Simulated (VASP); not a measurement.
# MnSe (F-43m) in VASP: single point with LDA

Aim: the single point of MnSe with LDA.

Program: VASP 6.6.1. These are calculated values, not measurements. Logs are shortened: lines on timing, memory, paths and dates and some standing lists are left out, and cuts for length are marked.

### Step 1. The cell of the first run

The structure is cubic, space group F-43m (No. 216). Conventional cell: a = 5.820 Å, b = 5.820 Å, c = 5.820 Å, α = 90.00°, β = 90.00°, γ = 90.00°. Within 3.3 Å of Mn (site symmetry -43m) lie 4 Se at 2.52 Å. Se (site symmetry -43m) has 4 Mn at 2.52 Å within 3.3 Å.

### Step 2. Single point, LDA, collinear spin, antiferromagnetic start

Contents of INCAR:

```
  ALGO = Normal
  EDIFF = 1E-7
  ENCUT = 520
  ISIF = 2
  ISMEAR = 0
  ISPIN = 2
  LASPH = True
  LCHARG = False
  LMAXMIX = 4
  LORBIT = 11
  LREAL = False
  LWAVE = False
  MAGMOM = 5 -5 0 0
  NBANDS = 31
  NELM = 150
  PREC = Accurate
  SIGMA = 0.05
```

Contents of KPOINTS:

```
k-points
0
Gamma
  10 10 5
```

Contents of POSCAR:

```
MnSe
1.0
    0.0000000000      2.9099991734      2.9099991734
    2.9099991734      0.0000000000      2.9099991734
    5.8199983468      5.8199983468      0.0000000000
Mn Se
2 2
Direct
    0.0000000000      0.0000000000      0.0000000000
    0.0000000000      0.0000000000      0.5000000000
    0.7500000000      0.7500000000      0.3750000000
    0.7500000000      0.7500000000      0.8750000000
```

Potentials or basis: VASP PAW LDA potentials, release 64 (Mn_pv, Se).

On the command line:

```console
> cat potpaw_LDA.64/Mn_pv/POTCAR potpaw_LDA.64/Se/POTCAR > POTCAR
> mpirun -np 1 vasp_std > vasp.out
```

OUTCAR:

```text
EDIFF = 1E-7
   ENCUT = 520
   ISIF = 2
   ISMEAR = 0
   ISPIN = 2
   LASPH = True
   LORBIT = 11
   LREAL = False
   NELM = 150
   PREC = Accurate

 ion  position               nearest neighbor table
   1  0.000  0.000  0.000-   4 2.52   4 2.52   3 2.52   4 2.52
   2  0.000  0.000  0.500-   3 2.52   3 2.52   3 2.52   4 2.52
   3  0.750  0.750  0.375-   2 2.52   1 2.52   2 2.52   2 2.52
   4  0.750  0.750  0.875-   1 2.52   2 2.52   1 2.52   1 2.52

  LATTYP: Found a trigonal (rhomboedric) cell.
 ALAT       =     7.1280131268
 COS(alpha) =     0.8333333333

  Lattice vectors:

 A1 = (   5.8199983468,   2.9099991734,  -2.9099991734)
 A2 = (   2.9099991734,   2.9099991734,  -5.8199983468)
 A3 = (   2.9099991734,   5.8199983468,  -2.9099991734)

Analysis of symmetry for initial positions (statically):
=====================================================================
 Subroutine PRICEL returns following result:

  LATTYP: Found a face centered cubic cell.
 ALAT       =     5.8199983468
[... 12 lines left out ...]
 Subroutine GETGRP returns: Found  6 space group operations
 (whereof  6 operations were pure point group operations)
 out of a pool of 12 trial point group operations.

The static configuration has the point symmetry C_3v.

Analysis of symmetry for dynamics (positions and initial velocities):
=====================================================================
 Subroutine PRICEL returns following result:

  LATTYP: Found a face centered cubic cell.
 ALAT       =     5.8199983468
[... 12 lines left out ...]
 Subroutine GETGRP returns: Found  6 space group operations
 (whereof  6 operations were pure point group operations)
 out of a pool of 12 trial point group operations.

The dynamic configuration has the point symmetry C_3v.

Analysis of structural, dynamic, and magnetic symmetry:
=====================================================================
 Subroutine PRICEL returns following result:

  LATTYP: Found a face centered cubic cell.
 ALAT       =     5.8199983468
[... 12 lines left out ...]
 Subroutine GETGRP returns: Found  6 space group operations
 (whereof  6 operations were pure point group operations)
 out of a pool of 12 trial point group operations.

The overall configuration has the point symmetry C_3v.

 Subroutine INISYM returns: Found  6 space group operations
 (whereof  6 operations are pure point group operations),
 and found     2 'primitive' translations

----------------------------------------------------------------------------------------

                                     Primitive cell

  volume of cell :      49.2843

  direct lattice vectors                    reciprocal lattice vectors
     0.000000000  2.909999173  2.909999173    -0.171821355  0.171821355  0.171821355
     2.909999173  0.000000000  2.909999173     0.171821355 -0.171821355  0.171821355
     2.909999173  2.909999173  0.000000000     0.171821355  0.171821355 -0.171821355

  length of vectors
     4.115360298  4.115360298  4.115360298     0.297603316  0.297603316  0.297603316

  position of ions in fractional coordinates (direct lattice)
     0.000000000  0.000000000  0.000000000
     0.750000000  0.750000000  0.750000000

  ion indices of the primitive-cell ions
   primitive index   ion index
                 1           1
                 2           4

----------------------------------------------------------------------------------------

 KPOINTS: k-points

Automatic generation of k-mesh.
 Grid dimensions read from file:
 generate k-points for:   10   10    5

 Generating k-lattice:

  Cartesian coordinates                     Fractional coordinates (reciprocal lattice)
    -0.017182135  0.017182135  0.017182135     0.100000000  0.000000000  0.000000000
     0.017182135 -0.017182135  0.017182135     0.000000000  0.100000000  0.000000000
     0.017182135  0.017182135 -0.017182135     0.000000000  0.000000000  0.200000000

  Length of vectors
     0.029760332  0.029760332  0.029760332

  Shift w.r.t. Gamma in fractional coordinates (k-lattice)
     0.000000000  0.000000000  0.000000000

 -----------------------------------------------------------------------------
[... 17 lines left out ...]

 Subroutine IBZKPT returns following result:
 ===========================================

 Found     58 irreducible k-points:

 Following reciprocal coordinates:
            Coordinates               Weight
  0.000000  0.000000  0.000000      1.000000
  0.100000  0.000000  0.000000      6.000000
  0.200000  0.000000  0.000000      6.000000
  0.300000  0.000000  0.000000      6.000000
  0.400000  0.000000  0.000000      6.000000
  0.500000  0.000000  0.000000      3.000000
[... 16 lines left out ...]
  0.300000  0.300000  0.000000      6.000000
  0.400000  0.300000  0.000000     12.000000
 [... further k-points ...]
   k-points           NKPTS =     58   k-points in BZ     NKDIM =     58   number of bands    NBANDS=     31
   number of dos      NEDOS =    301   number of ions     NIONS =      4
   total plane-waves  NPLWV =  65536
   dimension x,y,z NGX =    32 NGY =   32 NGZ =   64
   dimension x,y,z NGXF=    64 NGYF=   64 NGZF=  128
   ions per type =               2   2
   NGX,Y,Z   is equivalent  to a cutoff of  12.93, 12.93, 12.93 a.u.
   NGXF,Y,Z  is equivalent  to a cutoff of  25.85, 25.85, 25.85 a.u.
 SYSTEM =  unknown system
   PREC   = accura    normal or accurate (medium, high low for compatibility)
   ISTART =      0    job   : 0-new  1-cont  2-samecut
   ICHARG =      2    charge: 1-file 2-atom 10-const
   ISPIN  =      2    spin polarized calculation?
   LNONCOLLINEAR =      F non collinear calculations
   LSORBIT =      F    spin-orbit coupling
   LASPH  =      T    aspherical Exc in radial PAW
   ENCUT  =  520.0 eV  38.22 Ry    6.18 a.u.   7.65  7.65 15.30*2*pi/ulx,y,z
   NELM   =    150;   NELMIN=  2; NELMDL= -5     # of ELM steps
   EDIFF  = 0.1E-06   stopping-criterion for ELM
   LREAL  =      F    real-space projection
   EDIFFG = 0.1E-05   stopping-criterion for IOM
   NSW    =      0    number of steps for IOM
   IBRION =     -1    ionic relax: 0-MD 1-quasi-New 2-CG
   NFREE  =      0    steps in history (QN), initial steepest desc. (CG)
   ISIF   =      2    stress and relaxation
   ISYM   =      2    0-nonsym 1-usesym 2-fastsym
   POTIM  = 0.5000    time-step for ionic-motion
   TEBEG  =    0.0;   TEEND  =   0.0 temperature during run
   PSTRESS=    0.0 pullay stress
   NELECT =      38.0000    total number of electrons
   NUPDOWN=      -1.0000    fix difference up-down
   EMIN   =  10.00;   EMAX   =-10.00  energy-range for DOS
   EFERMI =   0.00;   METHOD = LEGACY
   ISMEAR =     0;   SIGMA  =   0.05  broadening in eV -4-tet -1-fermi 0-gaus
   EFERMI_NEDOS =   21; number of points for ismear=-14 and -15
   IALGO  =     38    algorithm
   IMIX   =      4    mixing-type and parameters
     AMIX     =   0.40;   BMIX     =  1.00
     AMIX_MAG =   1.60;   BMIX_MAG =  1.00
  volume/ion in A,a.u.               =      24.64       166.29
  Fermi-wavevector in a.u.,A,eV,Ry     =   1.191488  2.251587 19.315439  1.419645
  Thomas-Fermi vector in A             =   2.327549
   LORBIT       =     11    0 simple, 1 ext, 2 COOP (PROOUT), +10 PAW based schemes
   GGA     = CA    functional components
   LHFCALC =     F    Hartree Fock is set to
   AEXX    =    0.0000 exact exchange contribution
   IVDW    =     0    specifies the selected vdW correction
   LEPSILON=     F    determine dielectric tensor
   LRPA    =     F    only Hartree local field effects (RPA)
 spin polarized calculation
 Gauss-broadening in eV      SIGMA  =   0.05
  energy-cutoff  :      520.00
  volume of cell :       98.57
 maximum number of plane-waves:      2713
   NGX = 15   NGY = 15   NGZ = 31

 number of electron      38.0000020 magnetization      -0.0000000

 number of electron      38.0000020 magnetization       0.0000000

 Free energy of the ion-electron system (eV)
  ---------------------------------------------------
  ext. energy  EPLUGINS =         0.00000000
  ---------------------------------------------------
  free energy    TOTEN  =       -28.35574492 eV

  energy without entropy =      -28.35574492  energy(sigma->0) =      -28.35574492

 E-fermi :   3.5187     XC(G=0):  -9.5062

 val. band max:        3.3116191340   @ k =   0.0000   0.0000   0.0000
 cond. band min:       3.7418435770   @ k =  -0.3000   0.3000   0.2000
 fundamental gap:      0.4302244430
 Fermi energy:         3.5187345428

 spin component 1

 k-point     1 :       0.0000    0.0000    0.0000
  band No.  band energies     occupation
      1     -46.3898      1.00000
      2     -46.3898      1.00000
      3     -46.3257      1.00000
      4     -42.4103      1.00000
      5     -42.4103      1.00000
      6     -42.4069      1.00000
[... 805 lines left out ...]
     30      11.1366      0.00000
     31      11.2985      0.00000

 [... further k-points ...]

 spin component 2

 k-point     1 :       0.0000    0.0000    0.0000
  band No.  band energies     occupation
      1     -46.3898      1.00000
      2     -46.3898      1.00000
      3     -46.3257      1.00000
      4     -42.4103      1.00000
      5     -42.4103      1.00000
      6     -42.4069      1.00000
[... 805 lines left out ...]
     30      11.1366      0.00000
     31      11.2985      0.00000

 [... further k-points ...]
[... 5 lines left out ...]
  --------------------------------------------------------------------------------------
  -------------------------------------------------------------------------------------
  Total       -3.2798672     -3.2798672     -3.2798672     -0.8444400      0.8444400      0.8444400
  in kB      -53.3124025    -53.3124025    -53.3124025    -13.7258995     13.7258995     13.7258995
  external PRESSURE =     -53.3124025 kB  Pullay stress =       0.0000000 kB

 VOLUME and BASIS-vectors are now :
 -----------------------------------------------------------------------------
  energy-cutoff  :      520.00
  volume of cell :       98.57
      direct lattice vectors                 reciprocal lattice vectors
     0.000000000  2.909999173  2.909999173    -0.171821355  0.171821355  0.171821355
     2.909999173  0.000000000  2.909999173     0.171821355 -0.171821355  0.171821355
     5.819998347  5.819998347  0.000000000     0.085910677  0.085910677 -0.085910677

 POSITION                                       TOTAL-FORCE (eV/Angst)
 -----------------------------------------------------------------------------------
      0.00000      0.00000      0.00000         0.188489      0.188489     -0.188489
      2.91000      2.91000      0.00000         0.188489      0.188489     -0.188489
      4.36500      4.36500      4.36500        -0.188489     -0.188489      0.188489
      7.27500      7.27500      4.36500        -0.188489     -0.188489      0.188489
 -----------------------------------------------------------------------------------
    total drift:                               -0.000023     -0.000023      0.000022

  FREE ENERGIE OF THE ION-ELECTRON SYSTEM (eV)
  ---------------------------------------------------
  free  energy   TOTEN  =       -28.3557449248 eV

  energy  without entropy=      -28.3557449248  energy(sigma->0) =      -28.35574492

 total charge

# of ion       s       p       d       tot
------------------------------------------
    1        0.268   6.192   4.966  11.426
    2        0.268   6.192   4.966  11.426
    3        1.439   2.419   0.035   3.893
    4        1.439   2.419   0.035   3.893
--------------------------------------------------
tot          3.413  17.223  10.002  30.638

 magnetization (x)

# of ion       s       p       d       tot
------------------------------------------
    1        0.028   0.042   3.980   4.050
    2       -0.028  -0.042  -3.980  -4.050
    3       -0.005  -0.035  -0.011  -0.050
    4        0.005   0.035   0.011   0.050
--------------------------------------------------
tot          0.000   0.000   0.000   0.000
```

It took 4.6 min on 1 thread of Intel Xeon Platinum 8259CL at 2.50GHz (Skylake/Cascade Lake), shared host; peak memory 0.38 GiB.

What came out:

| Property | Result |
| --- | --- |
| Free energy | -28.3557 eV |
| Pressure | -5.3 GPa |
| Band gap on the k mesh | 0.43 eV |
| Net moment | 0.00 μB per cell |
| Site moments | Mn +4.05, -4.05; Se -0.05, +0.05 μB |
| Valence electrons inside the program's atomic spheres | Mn 11.43; Se 3.89 |

Stress tensor (GPa, compression positive):
```
-5.33 -1.37  1.37
-1.37 -5.33  1.37
 1.37  1.37 -5.33
```

Caveat: the cell stands under tension; the antiferromagnetic order is the one typed at the start, and another may lie lower; semilocal functionals underestimate gaps, and a narrow one can read as zero.
